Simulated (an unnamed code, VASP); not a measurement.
**TaTlH4: VASP beside the unnamed code**

The input INCAR:

```
SYSTEM = TaTlH4
ALGO = Normal
EDIFF = 1E-7
EDIFFG = -0.04
ENCUT = 600
GGA = PE
IBRION = 2
ISIF = 3
ISMEAR = 0
LASPH = .True.
LCHARG = .False.
LREAL = .False.
LWAVE = .False.
NELM = 80
NSW = 90
PREC = Accurate
SIGMA = 0.1
```

File KPOINTS:

```
k-points
0
Gamma
  4 4 4
  0 0 0
```

POSCAR

```
TaTlH4
1.0
    4.2057738900      0.0000000000      0.0000000000
    0.0000000000      4.2057738900      0.0000000000
    0.0000000000      0.0000000000      5.9478624700
Ta Tl H
1 1 4
Direct
    0.5000000000      0.5000000000      0.5000000000
    0.0000000000      0.0000000000      0.0000000000
    0.5000000000      0.0000000000      0.2500000000
    0.0000000000      0.5000000000      0.7500000000
    0.5000000000      0.0000000000      0.7500000000
    0.0000000000      0.5000000000      0.2500000000
```

Input for the unnamed code:

```yaml
crystal:
  lattice:
    - [4.20577389, 0.0, 0.0]
    - [0.0, 4.20577389, 0.0]
    - [0.0, 0.0, 5.94786247]
  atoms:
    - { symbol: Ta, position: [0.5, 0.5, 0.5] }
    - { symbol: Tl, position: [0.0, 0.0, 0.0] }
    - { symbol: H, position: [0.5, 0.0, 0.25] }
    - { symbol: H, position: [0.0, 0.5, 0.75] }
    - { symbol: H, position: [0.5, 0.0, 0.75] }
    - { symbol: H, position: [0.0, 0.5, 0.25] }
basis:
  ecutwfc: 420
kpoints:
  mp_grid: { grid: [4, 4, 4] }
hamiltonian:
  xc: pbe
scf:
  occupations: { method: gaussian, width: 0.1 }
  lower_state_search: "off"
output:
  forces: true
  stress: true
  eigenvalues: true
relax:
  adjacent_minimum: "off"
  f_tol: 0.04
  max_steps: 70
  cell: { stress_tol: 0.4 }
```

Alike in both runs: task relaxation of cell and atoms; functional PBE; k mesh 4 × 4 × 4; occupations gaussian, width 0.1 eV; no spin polarisation.

|  | VASP | unnamed code |
| --- | --- | --- |
| version | VASP 6.6.1 | unnamed code |
| potentials or method | VASP PAW PBE potentials, release 64 (Ta_pv, Tl_d, H), cutoff 600 eV | scalar-relativistic, plane waves, PAW |
| valence electrons in the cell | 28 | 30 |

```csv
,VASP,unnamed code,unnamed code less VASP
"gap on the k mesh at the Fermi level, each at its own relaxed structure (eV)",none,none,-
relaxed volume (Å³/atom),11.78,11.55,-0.227
relaxed cell length with the largest relative difference (Å),7.346,7.176,-0.1704
```

A gap of «none» marks a metal or a gap that the smearing closes. VASP's potentials hold 28 valence electrons a cell and the unnamed code's 30, so a difference there can come from the potentials and not from the codes.

The k mesh is coarse, so the values compare programs but aren't converged. Neither program's run includes spin-orbit coupling. Noted on VASP's run: the volume moved by over 15 %.

Cost of the runs:

- unnamed code: 30 s of wall time on 1 thread of an Arm Neoverse V2, started by `dft run input.yaml --threads 1 --pin off --max-ram 2048MiB --backend cpu --events-out ev --progress --plain --runs-dir out`.

Each run was timed once on a shared host, so it is rough. The unnamed code's time covers its whole relaxation, of 13 steps. The unnamed code was a development build.
